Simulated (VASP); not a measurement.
# MgS (F-43m) in VASP: single point with PBEsol

Aim: the single point of MgS with PBEsol.

Everything below comes from runs of VASP 6.6.1. Logs are shortened: lines on timing, memory, paths and dates and some standing lists are left out, and cuts for length are marked.

### 1 The cell of the first run

Symmetry: F-43m, No. 216, cubic system. The conventional cell has a = 5.652 Å, b = 5.652 Å, c = 5.652 Å, α = 90.00°, β = 90.00°, γ = 90.00°. Mg (site symmetry -43m) has 4 S at 2.45 Å within 3.2 Å. S (site symmetry -43m) has 4 Mg at 2.45 Å within 3.2 Å.

### 2 Single point, PBEsol

Input file INCAR:

```
SYSTEM = MgS
ALGO = Normal
EDIFF = 1E-6
ENCUT = 600
GGA = PS
GGA_COMPAT = .FALSE.
ISIF = 2
ISMEAR = 0
LASPH = .TRUE.
LCHARG = .FALSE.
LREAL = .FALSE.
LWAVE = .FALSE.
NBANDS = 11
NELM = 120
PREC = Accurate
SIGMA = 0.02
```

Input file KPOINTS:

```
k-points
0
G
  8 8 8
  0 0 0
```

Input file POSCAR:

```
MgS
1.0
    0.0000000000      2.8258920522      2.8258920522
    2.8258920522      0.0000000000      2.8258920522
    2.8258920522      2.8258920522      0.0000000000
Mg S
1 1
Direct
    0.0000000000      0.0000000000      0.0000000000
    0.2500000000      0.2500000000      0.2500000000
```

Potentials or basis: VASP PAW PBE potentials, release 64 (Mg, S).

Command:

```console
$ cat potpaw_PBE.64/Mg/POTCAR potpaw_PBE.64/S/POTCAR > POTCAR
$ mpirun -np 1 vasp_std > vasp.out
```

OUTCAR:

```text
SYSTEM = MgS
   EDIFF = 1E-6
   ENCUT = 600
   GGA = PS
   ISIF = 2
   ISMEAR = 0
   LASPH = .TRUE.
   LREAL = .FALSE.
   NELM = 120
   PREC = Accurate

 ion  position               nearest neighbor table
   1  0.000  0.000  0.000-   2 2.45   2 2.45   2 2.45   2 2.45
   2  0.250  0.250  0.250-   1 2.45   1 2.45   1 2.45   1 2.45

  LATTYP: Found a face centered cubic cell.
 ALAT       =     5.6517841044

  Lattice vectors:

 A1 = (   0.0000000000,   2.8258920522,   2.8258920522)
 A2 = (   2.8258920522,   0.0000000000,   2.8258920522)
 A3 = (   2.8258920522,   2.8258920522,   0.0000000000)

Analysis of symmetry for initial positions (statically):
=====================================================================
 Subroutine PRICEL returns:
 Original cell was already a primitive cell.

 Routine SETGRP: Setting up the symmetry group for a
 face centered cubic supercell.

 Subroutine GETGRP returns: Found 24 space group operations
 (whereof 24 operations were pure point group operations)
 out of a pool of 48 trial point group operations.

The static configuration has the point symmetry T_d .

Analysis of symmetry for dynamics (positions and initial velocities):
=====================================================================
 Subroutine PRICEL returns:
 Original cell was already a primitive cell.

 Routine SETGRP: Setting up the symmetry group for a
 face centered cubic supercell.

 Subroutine GETGRP returns: Found 24 space group operations
 (whereof 24 operations were pure point group operations)
 out of a pool of 48 trial point group operations.

The dynamic configuration has the point symmetry T_d .

 Subroutine INISYM returns: Found 24 space group operations
 (whereof 24 operations are pure point group operations),
 and found     1 'primitive' translations

----------------------------------------------------------------------------------------

                                     Primitive cell

  volume of cell :      45.1333

  direct lattice vectors                    reciprocal lattice vectors
     0.000000000  2.825892052  2.825892052    -0.176935279  0.176935279  0.176935279
     2.825892052  0.000000000  2.825892052     0.176935279 -0.176935279  0.176935279
     2.825892052  2.825892052  0.000000000     0.176935279  0.176935279 -0.176935279

  length of vectors
     3.996414866  3.996414866  3.996414866     0.306460894  0.306460894  0.306460894

  position of ions in fractional coordinates (direct lattice)
     0.000000000  0.000000000  0.000000000
     0.250000000  0.250000000  0.250000000

  ion indices of the primitive-cell ions
   primitive index   ion index
                 1           1
                 2           2

----------------------------------------------------------------------------------------

 KPOINTS: k-points

Automatic generation of k-mesh.
 Grid dimensions read from file:
 generate k-points for:    8    8    8

 Generating k-lattice:

  Cartesian coordinates                     Fractional coordinates (reciprocal lattice)
    -0.022116910  0.022116910  0.022116910     0.125000000  0.000000000  0.000000000
     0.022116910 -0.022116910  0.022116910     0.000000000  0.125000000  0.000000000
     0.022116910  0.022116910 -0.022116910     0.000000000  0.000000000  0.125000000

  Length of vectors
     0.038307612  0.038307612  0.038307612

  Shift w.r.t. Gamma in fractional coordinates (k-lattice)
     0.000000000  0.000000000  0.000000000

 Subroutine IBZKPT returns following result:
 ===========================================

 Found     29 irreducible k-points:

 Following reciprocal coordinates:
            Coordinates               Weight
  0.000000  0.000000  0.000000      1.000000
  0.125000  0.000000  0.000000      8.000000
  0.250000  0.000000  0.000000      8.000000
  0.375000  0.000000  0.000000      8.000000
  0.500000  0.000000  0.000000      4.000000
  0.125000  0.125000  0.000000      6.000000
[... 16 lines left out ...]
  0.500000  0.250000  0.125000     48.000000
 -0.375000  0.250000  0.125000     24.000000
 [... further k-points ...]
   k-points           NKPTS =     29   k-points in BZ     NKDIM =     29   number of bands    NBANDS=     11
   number of dos      NEDOS =    301   number of ions     NIONS =      2
   total plane-waves  NPLWV =  32768
   dimension x,y,z NGX =    32 NGY =   32 NGZ =   32
   dimension x,y,z NGXF=    64 NGYF=   64 NGZF=   64
   ions per type =               1   1
   NGX,Y,Z   is equivalent  to a cutoff of  13.31, 13.31, 13.31 a.u.
   NGXF,Y,Z  is equivalent  to a cutoff of  26.62, 26.62, 26.62 a.u.
 SYSTEM =  MgS
   PREC   = accura    normal or accurate (medium, high low for compatibility)
   ISTART =      0    job   : 0-new  1-cont  2-samecut
   ICHARG =      2    charge: 1-file 2-atom 10-const
   ISPIN  =      1    spin polarized calculation?
   LNONCOLLINEAR =      F non collinear calculations
   LSORBIT =      F    spin-orbit coupling
   LASPH  =      T    aspherical Exc in radial PAW
   ENCUT  =  600.0 eV  44.10 Ry    6.64 a.u.   7.98  7.98  7.98*2*pi/ulx,y,z
   NELM   =    120;   NELMIN=  2; NELMDL= -5     # of ELM steps
   EDIFF  = 0.1E-05   stopping-criterion for ELM
   LREAL  =      F    real-space projection
   EDIFFG = 0.1E-04   stopping-criterion for IOM
   NSW    =      0    number of steps for IOM
   IBRION =     -1    ionic relax: 0-MD 1-quasi-New 2-CG
   NFREE  =      0    steps in history (QN), initial steepest desc. (CG)
   ISIF   =      2    stress and relaxation
   ISYM   =      2    0-nonsym 1-usesym 2-fastsym
   POTIM  = 0.5000    time-step for ionic-motion
   TEBEG  =    0.0;   TEEND  =   0.0 temperature during run
   PSTRESS=    0.0 pullay stress
   NELECT =       8.0000    total number of electrons
   NUPDOWN=      -1.0000    fix difference up-down
   EMIN   =  10.00;   EMAX   =-10.00  energy-range for DOS
   EFERMI =   0.00;   METHOD = LEGACY
   ISMEAR =     0;   SIGMA  =   0.02  broadening in eV -4-tet -1-fermi 0-gaus
   EFERMI_NEDOS =   21; number of points for ismear=-14 and -15
   IALGO  =     38    algorithm
   IMIX   =      4    mixing-type and parameters
     AMIX     =   0.40;   BMIX     =  1.00
     AMIX_MAG =   1.60;   BMIX_MAG =  1.00
  volume/ion in A,a.u.               =      22.57       152.29
  Fermi-wavevector in a.u.,A,eV,Ry     =   0.919615  1.737820 11.506328  0.845691
  Thomas-Fermi vector in A             =   2.044828
   LORBIT       =      0    0 simple, 1 ext, 2 COOP (PROOUT), +10 PAW based schemes
   GGA     = PS    functional components
   LHFCALC =     F    Hartree Fock is set to
   AEXX    =    0.0000 exact exchange contribution
   IVDW    =     0    specifies the selected vdW correction
   LEPSILON=     F    determine dielectric tensor
   LRPA    =     F    only Hartree local field effects (RPA)
 non-spin polarized calculation
 Gauss-broadening in eV      SIGMA  =   0.02
  energy-cutoff  :      600.00
  volume of cell :       45.13
 maximum number of plane-waves:      1540
   NGX = 15   NGY = 15   NGZ = 15

 number of electron       8.0000000 magnetization

 Free energy of the ion-electron system (eV)
  ---------------------------------------------------
  ext. energy  EPLUGINS =         0.00000000
  ---------------------------------------------------
  free energy    TOTEN  =        -8.91806451 eV

  energy without entropy =       -8.91806451  energy(sigma->0) =       -8.91806451

 E-fermi :   1.1628     XC(G=0):  -8.5974

 val. band max:        1.0344307068   @ k =   0.0000   0.0000   0.0000
 cond. band min:       4.3566552537   @ k =   0.0000   0.0000   0.0000
 fundamental gap:      3.3222245469
 Fermi energy:         1.1627831246

 k-point     1 :       0.0000    0.0000    0.0000
  band No.  band energies     occupation
      1     -10.2524      2.00000
      2       1.0344      2.00000
      3       1.0344      2.00000
      4       1.0344      2.00000
      5       4.3567      0.00000
      6       8.9208      0.00000
      7       8.9208      0.00000
      8       8.9208      0.00000
      9      11.8293      0.00000
     10      11.8293      0.00000
     11      14.6249      0.00000

 k-point     2 :       0.1250    0.0000    0.0000
  band No.  band energies     occupation
      1     -10.1628      2.00000
      2       0.3303      2.00000
      3       0.9802      2.00000
      4       0.9802      2.00000
      5       5.0333      0.00000
      6       8.7263      0.00000
      7       9.0997      0.00000
      8       9.0997      0.00000
      9      11.3475      0.00000
     10      11.3475      0.00000
     11      13.9757      0.00000

 k-point     3 :       0.2500    0.0000    0.0000
  band No.  band energies     occupation
      1      -9.9303      2.00000
      2      -0.8663      2.00000
      3       0.8578      2.00000
      4       0.8578      2.00000
      5       5.8968      0.00000
      6       8.7435      0.00000
      7       9.1267      0.00000
      8       9.1267      0.00000
      9      11.3978      0.00000
     10      11.3978      0.00000
     11      13.1137      0.00000

 k-point     4 :       0.3750    0.0000    0.0000
  band No.  band energies     occupation
      1      -9.6694      2.00000
      2      -1.8094      2.00000
      3       0.7459      2.00000
      4       0.7459      2.00000
      5       6.0780      0.00000
      6       8.7575      0.00000
      7       8.7575      0.00000
      8       9.2671      0.00000
      9      12.7156      0.00000
     10      12.7156      0.00000
     11      13.1415      0.00000

 k-point     5 :       0.5000    0.0000    0.0000
  band No.  band energies     occupation
      1      -9.5508      2.00000
      2      -2.1675      2.00000
      3       0.7022      2.00000
      4       0.7022      2.00000
      5       6.0489      0.00000
      6       8.5832      0.00000
      7       8.5832      0.00000
      8       9.4833      0.00000
      9      13.7835      0.00000
     10      14.2129      0.00000
     11      14.2129      0.00000
[... 211 lines left out ...]
 k-point    21 :       0.5000    0.5000    0.0000
  band No.  band energies     occupation
      1      -9.3246      2.00000
      2      -1.8326      2.00000
      3      -0.0208      2.00000
      4      -0.0208      2.00000
      5       4.7401      0.00000
      6       6.5867      0.00000
      7      12.1146      0.00000
      8      13.2383      0.00000
      9      13.2383      0.00000
     10      14.9460      0.00000
     11      14.9470      0.00000

 k-point    22 :       0.3750    0.2500    0.1250
  band No.  band energies     occupation
      1      -9.7502      2.00000
      2      -1.0736      2.00000
      3       0.1695      2.00000
      4       0.6493      2.00000
      5       6.6202      0.00000
      6       7.9183      0.00000
      7       8.5189      0.00000
      8      10.1811      0.00000
      9      10.6908      0.00000
     10      13.3818      0.00000
     11      15.3461      0.00000

 k-point    23 :       0.5000    0.2500    0.1250
  band No.  band energies     occupation
      1      -9.5336      2.00000
      2      -1.5843      2.00000
      3      -0.1877      2.00000
      4       0.4689      2.00000
      5       6.8892      0.00000
      6       7.7194      0.00000
      7       8.8593      0.00000
      8      10.0138      0.00000
      9      11.8338      0.00000
     10      14.4687      0.00000
     11      15.0549      0.00000

 k-point    24 :      -0.3750    0.2500    0.1250
  band No.  band energies     occupation
      1      -9.4371      2.00000
      2      -1.8052      2.00000
      3      -0.2939      2.00000
      4       0.3719      2.00000
      5       6.9663      0.00000
      6       7.4295      0.00000
      7       9.7142      0.00000
      8       9.8088      0.00000
      9      12.3724      0.00000
     10      13.7892      0.00000
     11      15.2107      0.00000

 [... further k-points ...]
[... 5 lines left out ...]
  --------------------------------------------------------------------------------------
  -------------------------------------------------------------------------------------
  Total       -0.0202178     -0.0202178     -0.0202178     -0.0000000     -0.0000000      0.0000000
  in kB       -0.7177096     -0.7177096     -0.7177096     -0.0000000     -0.0000000      0.0000000
  external PRESSURE =      -0.7177096 kB  Pullay stress =       0.0000000 kB

 VOLUME and BASIS-vectors are now :
 -----------------------------------------------------------------------------
  energy-cutoff  :      600.00
  volume of cell :       45.13
      direct lattice vectors                 reciprocal lattice vectors
     0.000000000  2.825892052  2.825892052    -0.176935279  0.176935279  0.176935279
     2.825892052  0.000000000  2.825892052     0.176935279 -0.176935279  0.176935279
     2.825892052  2.825892052  0.000000000     0.176935279  0.176935279 -0.176935279

 POSITION                                       TOTAL-FORCE (eV/Angst)
 -----------------------------------------------------------------------------------
      0.00000      0.00000      0.00000         0.000000      0.000000      0.000000
      1.41295      1.41295      1.41295        -0.000000     -0.000000     -0.000000
 -----------------------------------------------------------------------------------
    total drift:                               -0.000000     -0.000000     -0.000000

  FREE ENERGIE OF THE ION-ELECTRON SYSTEM (eV)
  ---------------------------------------------------
  free  energy   TOTEN  =        -8.9180645121 eV

  energy  without entropy=       -8.9180645121  energy(sigma->0) =       -8.91806451
```

Wall time 21 s (1 thread of Intel Xeon 8481C, shared host); peak memory 0.18 GiB.

What came out:

```yaml
Free_energy: -8.9181 eV
Pressure: -0.1 GPa
Band_gap_on_the_k_mesh: 3.32 eV
```

Levels at points of the mesh, in eV from the valence-band top:
| k point | band 2 | band 3 | band 4 | band 5 | band 6 | band 7 |
| --- | --- | --- | --- | --- | --- | --- |
| (0.00, 0.00, 0.00) | 0.00 | 0.00 | 0.00 | 3.32 | 7.89 | 7.89 |
| (0.50, 0.00, 0.00) | -3.20 | -0.33 | -0.33 | 5.01 | 7.55 | 7.55 |
| (0.50, 0.50, 0.00) | -2.87 | -1.06 | -1.06 | 3.71 | 5.55 | 11.08 |

Caveat: the PAW data sets were made with another functional, which shifts forces and pressure a little. A k mesh can miss the band edges.
